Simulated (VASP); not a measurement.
# SiO2: single point with PBE+D3(BJ)

SiO2:

```
Si O
1.0
     4.91528    0.00000    0.00000
    -2.45764    4.25676    0.00000
     0.00000    0.00000    5.42209
Si O
3 6
Direct
  0.46662 0.99649 0.66551
  0.99557 0.46500 0.33480
  0.53677 0.53769 0.99970
  0.26789 0.41295 0.21335
  0.60484 0.86899 0.88077
  0.13242 0.71008 0.56656
  0.41876 0.27408 0.78187
  0.86578 0.60577 0.12317
  0.71214 0.12959 0.43427
```

This cell differs from its parent crystal: atoms displaced along a vibrational mode.

| Item | Value |
| --- | --- |
| Program | VASP 6.6.1 |
| Task | single point |
| Functional | PBE |
| Dispersion | D3(BJ) |
| Potentials or basis | VASP PAW PBE potentials, release 64 (Si, O) |
| Cutoff | 600 eV |
| k mesh | 6 × 6 × 4 |
| Occupations | gaussian, width 0.05 eV |
| Spin | no spin polarisation |

```json
{
  "Pressure": "-0.6 GPa",
  "Largest force": "0.147 eV/Å",
  "Band gap on the k mesh": "5.80 eV (least direct gap 6.02 eV)",
  "Dispersion energy per atom": "-0.143 eV"
}
```

Forces on the atoms (eV/Å):
```
Si  -0.030 -0.001 -0.017
Si   0.016  0.007  0.003
Si   0.018 -0.002  0.015
O    0.031  0.018  0.015
O   -0.078 -0.042 -0.005
O    0.027  0.060 -0.131
O   -0.022  0.006  0.009
O    0.019 -0.108 -0.004
O    0.021  0.062  0.114
```

Stress tensor (GPa, compression positive):
```
 0.20 -0.93  0.77
-0.93 -1.27 -0.72
 0.77 -0.72 -0.63
```

Levels at points of the mesh, in eV from the valence-band top:
```tsv
k point	band 21	band 22	band 23	band 24	band 25	band 26	band 27	band 28
(0.00, 0.00, 0.00)	-1.00	-0.84	-0.34	-0.22	5.80	9.11	9.23	9.65
(0.50, 0.00, 0.00)	-0.98	-0.73	-0.28	-0.03	8.07	8.84	9.40	9.52
(0.00, 0.50, 0.00)	-0.98	-0.74	-0.27	0.00	8.07	8.84	9.41	9.51
(0.50, 0.50, 0.00)	-0.99	-0.67	-0.29	-0.17	8.01	8.81	9.39	9.57
(0.00, 0.00, 0.50)	-1.24	-0.41	-0.20	-0.08	7.70	7.83	9.04	9.41
(0.50, 0.00, 0.50)	-0.88	-0.84	-0.58	-0.17	8.59	9.06	9.53	9.75
(0.00, 0.50, 0.50)	-0.89	-0.81	-0.59	-0.16	8.63	9.04	9.54	9.74
(0.50, 0.50, 0.50)	-1.00	-0.84	-0.57	-0.21	8.44	9.17	9.50	9.83
```

Wall time 5.8 min on 1 thread of Oxide Virtual Turin-like Processor, with other jobs on the host, peak memory 0.39 GiB.

Caveat: the cell differs from its parent crystal (atoms displaced along a vibrational mode). A k mesh can miss the band edges.
